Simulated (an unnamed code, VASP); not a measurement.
## LiNbO3: VASP beside the unnamed code

```xyz
10
Lattice="2.5687 1.4830 4.6282 -2.5687 1.4830 4.6282 0.0000 -2.9661 4.6282" Properties=species:S:1:pos:R:3 pbc="T T T"
Li    0.0000    0.0000   10.8602
Li    0.0000    0.0000    3.9178
Nb    0.0000    0.0000    6.9448
Nb    0.0000    2.9661    9.2589
O     0.9975   -1.3294    7.8201
O     0.6525    1.5286    7.8201
O    -0.6525   -1.4375    5.5060
O    -1.6501   -0.1992    7.8201
O     1.5712    0.1536    5.5060
O    -0.9186    1.2839    5.5060
```

Alike in both runs: task single point; functional PBE; k mesh 6 × 6 × 6; occupations fermi-dirac, width 0.02 eV; no spin polarisation.

|  | VASP | unnamed code |
| --- | --- | --- |
| version | VASP 6.6.1 | unnamed code |
| potentials or method | VASP PAW PBE potentials, release 64 (Li_sv, Nb_sv, O) | plane waves, PAW |
| plane-wave cutoff (eV) | 520 | 420 |
| valence electrons in the cell | 68 | 68 |

```tsv
	VASP	unnamed code	unnamed code less VASP
gap on the k mesh at the Fermi level (eV)	3.61	3.62	+0.014
rms of the force components (eV/Å)	0.058	0.057	-0.0012
```

Atom by atom the forces differ by 0.009 eV/Å (rms over components).

Noted on VASP's run: the cutoff is under 1.25 times that of the potentials, so the pressure is a little rough.

How long it took:

|  | VASP | unnamed code |
| --- | --- | --- |
| wall time | not given | 11 s |
| run on | 1 core | 2 threads |
| processor | AMD EPYC 7R13 | AMD EPYC 7R13 (Zen 3) |
| launch command | `mpirun -np 1 vasp_std > vasp.out` | `dft run input.yaml --threads 2 --pin off --max-ram 20275MiB --backend cpu --events-out ev --progress --plain --runs-dir out` |

Each run was timed once on a host shared with other jobs, which can slow it. A time includes anything else that the run computed. The unnamed code was a development build.
